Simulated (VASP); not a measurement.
# TiB2 (P6/mmm) in VASP: a series of runs

TiB2 is run at these levels: PBE; tasks: relaxation of shape and atoms at fixed volume, single point.

All numbers are computed with VASP 6.6.1; they aren't measurements. Logs are shortened: lines on timing, memory, paths and dates and some standing lists are left out, and cuts for length are marked.

### 1 The cell of the first run

Symmetry: P6/mmm, No. 191, hexagonal system. Conventional cell: a = 2.922 Å, b = 2.922 Å, c = 3.117 Å, α = 90.00°, β = 90.00°, γ = 120.00°. Within 3.2 Å of Ti (site symmetry 6/mmm) lie 12 B at 2.30 Å and 8 Ti at 2.92 to 3.12 Å. B (site symmetry -6m2) has 3 B at 1.69 Å within 2.2 Å.

### 2 Relaxation of shape and atoms at fixed volume, PBE

Contents of INCAR:

```
ALGO = Normal
EDIFF = 1E-7
EDIFFG = -0.01
ENCUT = 500
GGA = PE
GGA_COMPAT = False
IBRION = 2
ISIF = 4
ISMEAR = -1
LASPH = True
LCHARG = False
LREAL = False
LWAVE = False
NELM = 120
NELMIN = 4
NSW = 50
PREC = Accurate
SIGMA = 0.05
```

Contents of KPOINTS:

```
k-points
0
Gamma
  14 14 11
```

Contents of POSCAR:

```
TiB2
1.0
    2.9215006982      0.0000000000      0.0000000000
   -1.4607503491      2.5300938218      0.0000000000
    0.0000000000      0.0000000000      3.1173409494
Ti B
1 2
Direct
    0.0000000000      0.0000000000      0.0000000000
    0.3333333333      0.6666666667      0.5000000000
    0.6666666667      0.3333333333      0.5000000000
```

Potentials or basis: VASP PAW PBE potentials, release 64 (Ti_sv, B).

On the command line:

```console
$ cat potpaw_PBE.64/Ti_sv/POTCAR potpaw_PBE.64/B/POTCAR > POTCAR
$ mpirun -np 1 vasp_std > vasp.out
```

OUTCAR:

```text
EDIFF = 1E-7
   EDIFFG = -0.01
   ENCUT = 500
   GGA = PE
   IBRION = 2
   ISIF = 4
   ISMEAR = -1
   LASPH = True
   LREAL = False
   NELM = 120
   NELMIN = 4
   NSW = 50
   PREC = Accurate

 ion  position               nearest neighbor table
   1  0.000  0.000  0.000-   2 2.30   3 2.30   2 2.30   3 2.30   2 2.30   2 2.30   3 2.30   3 2.30
                             3 2.30   3 2.30   2 2.30   2 2.30
   2  0.333  0.667  0.500-   3 1.69   3 1.69   3 1.69   1 2.30   1 2.30   1 2.30   1 2.30   1 2.30
                             1 2.30
   3  0.667  0.333  0.500-   2 1.69   2 1.69   2 1.69   1 2.30   1 2.30   1 2.30   1 2.30   1 2.30
                             1 2.30

  LATTYP: Found a hexagonal cell.
 ALAT       =     2.9215006982
 C/A-ratio  =     1.0670341278

  Lattice vectors:

 A1 = (   2.9215006982,   0.0000000000,   0.0000000000)
 A2 = (  -1.4607503491,   2.5300938218,   0.0000000000)
 A3 = (   0.0000000000,   0.0000000000,   3.1173409494)

Analysis of symmetry for initial positions (statically):
=====================================================================
 Subroutine PRICEL returns:
 Original cell was already a primitive cell.

 Routine SETGRP: Setting up the symmetry group for a
 hexagonal supercell.

 Subroutine GETGRP returns: Found 24 space group operations
 (whereof 24 operations were pure point group operations)
 out of a pool of 24 trial point group operations.

The static configuration has the point symmetry D_6h.

Analysis of symmetry for dynamics (positions and initial velocities):
=====================================================================
 Subroutine PRICEL returns:
 Original cell was already a primitive cell.

 Routine SETGRP: Setting up the symmetry group for a
 hexagonal supercell.

 Subroutine GETGRP returns: Found 24 space group operations
 (whereof 24 operations were pure point group operations)
 out of a pool of 24 trial point group operations.

The dynamic configuration has the point symmetry D_6h.

 Subroutine INISYM returns: Found 24 space group operations
 (whereof 24 operations are pure point group operations),
 and found     1 'primitive' translations

----------------------------------------------------------------------------------------

                                     Primitive cell

  volume of cell :      23.0424

  direct lattice vectors                    reciprocal lattice vectors
     2.921500698  0.000000000  0.000000000     0.342289838  0.197621130  0.000000000
    -1.460750349  2.530093822  0.000000000     0.000000000  0.395242260  0.000000000
     0.000000000  0.000000000  3.117340949     0.000000000  0.000000000  0.320786214

  length of vectors
     2.921500698  2.921500698  3.117340949     0.395242260  0.395242260  0.320786214

  position of ions in fractional coordinates (direct lattice)
     0.000000000  0.000000000  0.000000000
     0.333333333  0.666666667  0.500000000
     0.666666667  0.333333333  0.500000000

  ion indices of the primitive-cell ions
   primitive index   ion index
                 1           1
                 2           2
                 3           3

----------------------------------------------------------------------------------------

 KPOINTS: k-points

Automatic generation of k-mesh.
 Grid dimensions read from file:
 generate k-points for:   14   14   11

 Generating k-lattice:

  Cartesian coordinates                     Fractional coordinates (reciprocal lattice)
     0.024449274  0.014115795  0.000000000     0.071428571  0.000000000  0.000000000
     0.000000000  0.028231590  0.000000000     0.000000000  0.071428571  0.000000000
     0.000000000  0.000000000  0.029162383     0.000000000  0.000000000  0.090909091

  Length of vectors
     0.028231590  0.028231590  0.029162383

  Shift w.r.t. Gamma in fractional coordinates (k-lattice)
     0.000000000  0.000000000  0.000000000

 Subroutine IBZKPT returns following result:
 ===========================================

 Found    144 irreducible k-points:

 Following reciprocal coordinates:
            Coordinates               Weight
  0.000000  0.000000  0.000000      1.000000
  0.071429  0.000000  0.000000      6.000000
  0.142857 -0.000000  0.000000      6.000000
  0.214286  0.000000  0.000000      6.000000
  0.285714  0.000000  0.000000      6.000000
  0.357143  0.000000  0.000000      6.000000
[... 16 lines left out ...]
  0.285714  0.285714  0.000000      6.000000
  0.357143  0.285714  0.000000      6.000000
 [... further k-points ...]
   k-points           NKPTS =    144   k-points in BZ     NKDIM =    144   number of bands    NBANDS=     13
   number of dos      NEDOS =    301   number of ions     NIONS =      3
   total plane-waves  NPLWV =  13824
   dimension x,y,z NGX =    24 NGY =   24 NGZ =   24
   dimension x,y,z NGXF=    48 NGYF=   48 NGZF=   48
   ions per type =               1   2
   NGX,Y,Z   is equivalent  to a cutoff of  13.66, 13.66, 12.80 a.u.
   NGXF,Y,Z  is equivalent  to a cutoff of  27.31, 27.31, 25.60 a.u.
 SYSTEM =  unknown system
   PREC   = accura    normal or accurate (medium, high low for compatibility)
   ISTART =      0    job   : 0-new  1-cont  2-samecut
   ICHARG =      2    charge: 1-file 2-atom 10-const
   ISPIN  =      1    spin polarized calculation?
   LNONCOLLINEAR =      F non collinear calculations
   LSORBIT =      F    spin-orbit coupling
   LASPH  =      T    aspherical Exc in radial PAW
   ENCUT  =  500.0 eV  36.75 Ry    6.06 a.u.   5.33  5.33  5.68*2*pi/ulx,y,z
   NELM   =    120;   NELMIN=  4; NELMDL= -5     # of ELM steps
   EDIFF  = 0.1E-06   stopping-criterion for ELM
   LREAL  =      F    real-space projection
   EDIFFG = -.1E-01   stopping-criterion for IOM
   NSW    =     50    number of steps for IOM
   IBRION =      2    ionic relax: 0-MD 1-quasi-New 2-CG
   NFREE  =      1    steps in history (QN), initial steepest desc. (CG)
   ISIF   =      4    stress and relaxation
   ISYM   =      2    0-nonsym 1-usesym 2-fastsym
   POTIM  = 0.5000    time-step for ionic-motion
   TEBEG  =    0.0;   TEEND  =   0.0 temperature during run
   PSTRESS=    0.0 pullay stress
   NELECT =      18.0000    total number of electrons
   NUPDOWN=      -1.0000    fix difference up-down
   EMIN   =  10.00;   EMAX   =-10.00  energy-range for DOS
   EFERMI =   0.00;   METHOD = LEGACY
   ISMEAR =    -1;   SIGMA  =   0.05  broadening in eV -4-tet -1-fermi 0-gaus
   EFERMI_NEDOS =   21; number of points for ismear=-14 and -15
   IALGO  =     38    algorithm
   IMIX   =      4    mixing-type and parameters
     AMIX     =   0.40;   BMIX     =  1.00
     AMIX_MAG =   1.60;   BMIX_MAG =  1.00
  volume/ion in A,a.u.               =       7.68        51.83
  Fermi-wavevector in a.u.,A,eV,Ry     =   1.507729  2.849195 30.929409  2.273247
  Thomas-Fermi vector in A             =   2.618277
   LORBIT       =      0    0 simple, 1 ext, 2 COOP (PROOUT), +10 PAW based schemes
   GGA     = PE    functional components
   LHFCALC =     F    Hartree Fock is set to
   AEXX    =    0.0000 exact exchange contribution
   IVDW    =     0    specifies the selected vdW correction
   LEPSILON=     F    determine dielectric tensor
   LRPA    =     F    only Hartree local field effects (RPA)
 conjugate gradient relaxation of ions
 non-spin polarized calculation
  energy-cutoff  :      500.00
  volume of cell :       23.04
 maximum number of plane-waves:       612
 NGX is ok and might be reduce to    24

--------------------------------------- Ionic step        1  -------------------------------------------

 number of electron      17.9999998 magnetization

 Free energy of the ion-electron system (eV)
  ---------------------------------------------------
  ext. energy  EPLUGINS =         0.00000000
  ---------------------------------------------------
  free energy    TOTEN  =       -24.16830814 eV

  energy without entropy =      -24.16568795  energy(sigma->0) =      -24.16699805

------------------------ aborting loop because EDIFF is reached ----------------------------------------

  FORCE on cell =-STRESS in cart. coord.  units (eV):
  Direction    XX          YY          ZZ          XY          YZ          ZX
  --------------------------------------------------------------------------------------
  -------------------------------------------------------------------------------------
  Total        5.3320653      5.3320653      4.0966084      0.0000000     -0.0000000      0.0000000
  in kB      370.7482568    370.7482568    284.8446773      0.0000000     -0.0000000      0.0000000
  external PRESSURE =     342.1137303 kB  Pullay stress =       0.0000000 kB
[... 59 lines left out ...]
  energy  without entropy=      -24.1726590928  energy(sigma->0) =      -24.17392913

--------------------------------------- Ionic step        3  -------------------------------------------

 number of electron      18.0000001 magnetization

 Free energy of the ion-electron system (eV)
  ---------------------------------------------------
  ext. energy  EPLUGINS =         0.00000000
  ---------------------------------------------------
  free energy    TOTEN  =       -24.17538496 eV

  energy without entropy =      -24.17283426  energy(sigma->0) =      -24.17410961

 E-fermi :  11.2414     XC(G=0): -13.2980

 val. band max:       11.2293838337   @ k =   0.0714   0.0000   0.3636
 cond. band min:      11.2825168906   @ k =   0.2857   0.2143   0.0000
 fundamental gap:      0.0531330568
 Fermi energy:        11.2413610230

 k-point     1 :       0.0000    0.0000    0.0000
  band No.  band energies     occupation
      1     -45.4505      2.00000
      2     -21.8133      2.00000
      3     -21.4458      2.00000
      4     -21.4458      2.00000
      5      -2.8520      2.00000
      6       8.2624      2.00000
      7       8.2624      2.00000
      8       8.8687      2.00000
      9       9.0636      2.00000
     10      13.4477      0.00000
     11      13.4477      0.00000
     12      15.5123      0.00000
     13      15.5123      0.00000
[... 353 lines left out ...]
 k-point    24 :       0.3571    0.2857    0.0000
  band No.  band energies     occupation
      1     -45.3586      2.00000
      2     -21.8842      2.00000
      3     -21.7964      2.00000
      4     -21.7012      2.00000
      5       2.4184      2.00000
      6       2.5395      2.00000
      7       3.7595      2.00000
      8       8.8784      2.00000
      9       9.6915      2.00000
     10      12.3274      0.00000
     11      13.0134      0.00000
     12      13.6598      0.00000
     13      18.7246      0.00000

 [... further k-points ...]

------------------------ aborting loop because EDIFF is reached ----------------------------------------

  FORCE on cell =-STRESS in cart. coord.  units (eV):
  Direction    XX          YY          ZZ          XY          YZ          ZX
  --------------------------------------------------------------------------------------
  -------------------------------------------------------------------------------------
  Total        4.8194987      4.8194987      4.8206258      0.0000000     -0.0000000      0.0000000
  in kB      335.1085610    335.1085610    335.1869296      0.0000000     -0.0000000      0.0000000
  external PRESSURE =     335.1346839 kB  Pullay stress =       0.0000000 kB
[... 18 lines left out ...]
  FREE ENERGIE OF THE ION-ELECTRON SYSTEM (eV)
  ---------------------------------------------------
  free  energy   TOTEN  =       -24.1753849573 eV

  energy  without entropy=      -24.1728342620  energy(sigma->0) =      -24.17410961

 reached required accuracy - stopping structural energy minimisation
```

Wall time 1.8 min (1 thread of AMD EPYC (Zen 3), shared host); peak memory 0.14 GiB.

What came out:

* Free energy: -24.1754 eV
* Energy gained by relaxing: 2.4 meV/atom
* Ionic steps: 3
* Pressure after relaxing: 33.5 GPa
* Band gap on the k mesh: zero (bands 9 and 10 overlap by 0.76 eV)

Step by step:
```tsv
step	energy change (eV)	largest force (eV/Å)	pressure (GPa)	volume (Å³)
1	0.0000	0.0000	34.21	23.04
2	-0.0069	0.0000	33.41	23.04
3	-0.0071	0.0000	33.51	23.04
```

Final structure:
```
Ti B
1.0
     2.93828    0.00000    0.00000
    -1.46914    2.54462    0.00000
     0.00000    0.00000    3.08185
Ti B
1 2
Direct
  0.00000 0.00000 0.00000
  0.33333 0.66667 0.50000
  0.66667 0.33333 0.50000
```

### 3 Single point, PBE

This run uses another cell than the first one, of 8.53 Å³/atom.

Contents of INCAR:

```
SYSTEM = TiB2
PREC = Accurate
ENCUT = 500
EDIFF = 1E-6
ISMEAR = -1
SIGMA = 0.05
LREAL = .FALSE.
LASPH = .TRUE.
NELM = 120
ALGO = Normal
ISIF = 2
LWAVE = .FALSE.
LCHARG = .FALSE.
GGA = PE
NBANDS = 16
GGA_COMPAT = .FALSE.
```

Contents of KPOINTS:

```
regular mesh
0
G
  14 14 11
  0 0 0
```

Contents of POSCAR:

```
TiB2
1.0
    3.0300806594      0.0000000000      0.0000000000
   -1.5150403297      2.6241268266      0.0000000000
    0.0000000000      0.0000000000      3.2199223985
Ti B
1 2
Direct
    0.0000000000      0.0000000000      0.0000000000
    0.3333333333      0.6666666667      0.5000000000
    0.6666666667      0.3333333333      0.5000000000
```

Potentials or basis: VASP PAW PBE potentials, release 64 (Ti_sv, B).

On the command line:

```console
$ cat potpaw_PBE.64/Ti_sv/POTCAR potpaw_PBE.64/B/POTCAR > POTCAR
$ mpirun -np 1 vasp_std > vasp.out
```

OUTCAR:

```text
SYSTEM = TiB2
   PREC = Accurate
   ENCUT = 500
   EDIFF = 1E-6
   ISMEAR = -1
   LREAL = .FALSE.
   LASPH = .TRUE.
   NELM = 120
   ISIF = 2
   GGA = PE

 ion  position               nearest neighbor table
   1  0.000  0.000  0.000-   2 2.38   3 2.38   2 2.38   3 2.38   3 2.38   3 2.38   2 2.38   2 2.38
                             3 2.38   3 2.38   2 2.38   2 2.38
   2  0.333  0.667  0.500-   3 1.75   3 1.75   3 1.75   1 2.38   1 2.38   1 2.38   1 2.38   1 2.38
                             1 2.38
   3  0.667  0.333  0.500-   2 1.75   2 1.75   2 1.75   1 2.38   1 2.38   1 2.38   1 2.38   1 2.38
                             1 2.38

  LATTYP: Found a hexagonal cell.
 ALAT       =     3.0300806594
 C/A-ratio  =     1.0626523715

  Lattice vectors:

 A1 = (   3.0300806594,   0.0000000000,   0.0000000000)
 A2 = (  -1.5150403297,   2.6241268266,   0.0000000000)
 A3 = (   0.0000000000,   0.0000000000,   3.2199223985)

Analysis of symmetry for initial positions (statically):
=====================================================================
 Subroutine PRICEL returns:
 Original cell was already a primitive cell.

 Routine SETGRP: Setting up the symmetry group for a
 hexagonal supercell.

[... 172 lines left out ...]
 fundamental gap:      0.0687808681
 Fermi energy:        10.0532407022

 k-point     1 :       0.0000    0.0000    0.0000
  band No.  band energies     occupation
      1     -46.9253      2.00000
      2     -23.2760      2.00000
      3     -22.9634      2.00000
      4     -22.9634      2.00000
      5      -3.4938      2.00000
      6       7.3974      2.00000
[... 433 lines left out ...]
      3     -23.2115      2.00000
      4     -23.1989      2.00000
      5       1.4449      2.00000
      6       1.6838      2.00000
[... 8 lines left out ...]
     15      19.7530      0.00000
     16      20.4955      0.00000

 [... further k-points ...]

------------------------ aborting loop because EDIFF is reached ----------------------------------------

  FORCE on cell =-STRESS in cart. coord.  units (eV):
  Direction    XX          YY          ZZ          XY          YZ          ZX
  --------------------------------------------------------------------------------------
  -------------------------------------------------------------------------------------
  Total        0.1350982      0.1350982      0.1397032      0.0000000      0.0000000      0.0000000
  in kB        8.4542604      8.4542604      8.7424345      0.0000000      0.0000000      0.0000000
  external PRESSURE =       8.5503185 kB  Pullay stress =       0.0000000 kB

 VOLUME and BASIS-vectors are now :
 -----------------------------------------------------------------------------
  energy-cutoff  :      500.00
  volume of cell :       25.60
      direct lattice vectors                 reciprocal lattice vectors
     3.030080659  0.000000000  0.000000000     0.330024218  0.190539571  0.000000000
    -1.515040330  2.624126827  0.000000000     0.000000000  0.381079142  0.000000000
     0.000000000  0.000000000  3.219922399     0.000000000  0.000000000  0.310566491

 POSITION                                       TOTAL-FORCE (eV/Angst)
 -----------------------------------------------------------------------------------
      0.00000      0.00000      0.00000        -0.000000      0.000000      0.000000
     -0.00000      1.74942      1.60996        -0.000000      0.000000     -0.000000
      1.51504      0.87471      1.60996         0.000000      0.000000      0.000000
 -----------------------------------------------------------------------------------
    total drift:                               -0.000000      0.000000      0.000000

  FREE ENERGIE OF THE ION-ELECTRON SYSTEM (eV)
  ---------------------------------------------------
  free  energy   TOTEN  =       -24.4304322405 eV

  energy  without entropy=      -24.4274480963  energy(sigma->0) =      -24.42894017
```

OSZICAR:

```text
N       E                     dE             d eps       ncg     rms          rms(c)
DAV:   1     0.118620178801E+03    0.11862E+03   -0.88791E+03  4616   0.126E+03
DAV:   2    -0.227156345804E+02   -0.14134E+03   -0.13618E+03  5048   0.335E+02
DAV:   3    -0.294182223523E+02   -0.67026E+01   -0.66458E+01  6576   0.717E+01
DAV:   4    -0.295775257123E+02   -0.15930E+00   -0.15921E+00  5624   0.990E+00
DAV:   5    -0.295816409238E+02   -0.41152E-02   -0.41151E-02  6576   0.138E+00    0.167E+01
DAV:   6    -0.244432803619E+02    0.51384E+01   -0.20625E+01  6704   0.484E+01    0.381E+00
DAV:   7    -0.244295962397E+02    0.13684E-01   -0.10440E+00  4960   0.117E+01    0.335E+00
DAV:   8    -0.244323367579E+02   -0.27405E-02   -0.82075E-02  7552   0.240E+00    0.783E-01
DAV:   9    -0.244309459298E+02    0.13908E-02   -0.35317E-02  5728   0.238E+00    0.268E-01
DAV:  10    -0.244304204580E+02    0.52547E-03   -0.27220E-03  6096   0.629E-01    0.617E-02
DAV:  11    -0.244304478542E+02   -0.27396E-04   -0.47452E-04  6344   0.243E-01    0.578E-02
DAV:  12    -0.244304328056E+02    0.15049E-04   -0.96741E-05  5376   0.126E-01    0.902E-03
DAV:  13    -0.244304322405E+02    0.56512E-06   -0.41946E-06  5352   0.192E-02
   1 F= -.24430432E+02 E0= -.24428940E+02  d E =-.298414E-02
```

stdout:

```text
POSCAR found type information on POSCAR TiB
 POSCAR found :  2 types and       3 ions
 scaLAPACK will be used
 LDA part: xc-table for (Slater+PW92), standard interpolation
 POSCAR, INCAR and KPOINTS ok, starting setup
 FFT: planning ... GRIDC
 FFT: planning ... GRID_SOFT
 FFT: planning ... GRID
 WAVECAR not read
 entering main loop
```

It took 23 s on 1 thread of Intel Xeon (Emerald Rapids), shared host; peak memory 0.18 GiB.

Results:

- Free energy: -24.4304 eV
- Pressure: 0.9 GPa
- Band gap on the k mesh: zero (bands 9 and 10 overlap by 0.64 eV)

Levels at points of the mesh, in eV from the Fermi level:
```csv
k point,band 7,band 8,band 9,band 10,band 11,band 12
"(0.00, 0.00, 0.00)",-2.66,-2.33,-2.14,1.87,1.87,3.65
"(0.50, 0.00, 0.00)",-3.31,-3.24,-2.30,1.31,2.71,3.19
```

### 4 Single point, PBE (3.41 Å³/atom)

This run uses another cell than the first one, of 3.41 Å³/atom.

Contents of INCAR:

```
  PREC = Accurate
  ENCUT = 500
  EDIFF = 1E-6
  ISMEAR = -1
  SIGMA = 0.05
  LREAL = False
  LASPH = True
  NELM = 120
  ALGO = Normal
  ISIF = 2
  LWAVE = False
  LCHARG = False
  GGA = PE
  NBANDS = 16
  GGA_COMPAT = False
```

Contents of KPOINTS:

```
regular mesh
0
Gamma
  14 14 11
```

Contents of POSCAR:

```
TiB2
1.0
    2.3056758752      0.0000000000      0.0000000000
   -1.1528379376      1.9967738808      0.0000000000
    0.0000000000      0.0000000000      2.2244224230
Ti B
1 2
Direct
    0.0000000000      0.0000000000      0.0000000000
    0.3333333333      0.6666666667      0.5000000000
    0.6666666667      0.3333333333      0.5000000000
```

On the command line:

```console
$ cat potpaw_PBE.64/Ti_sv/POTCAR potpaw_PBE.64/B/POTCAR > POTCAR
$ mpirun -np 1 vasp_std > vasp.out
```

Wall time 27 s (1 thread of Intel Xeon 8481C, shared host); peak memory 0.14 GiB.

The run converged, but its numbers aren't listed here, since they failed a check.

Caveat: the stress differs along the axes, from 1246 to 1254 GPa.

(Part 1 of 2 ends here.)

The gap in the log of VASP goes by the Fermi energy; the results here count the filled bands.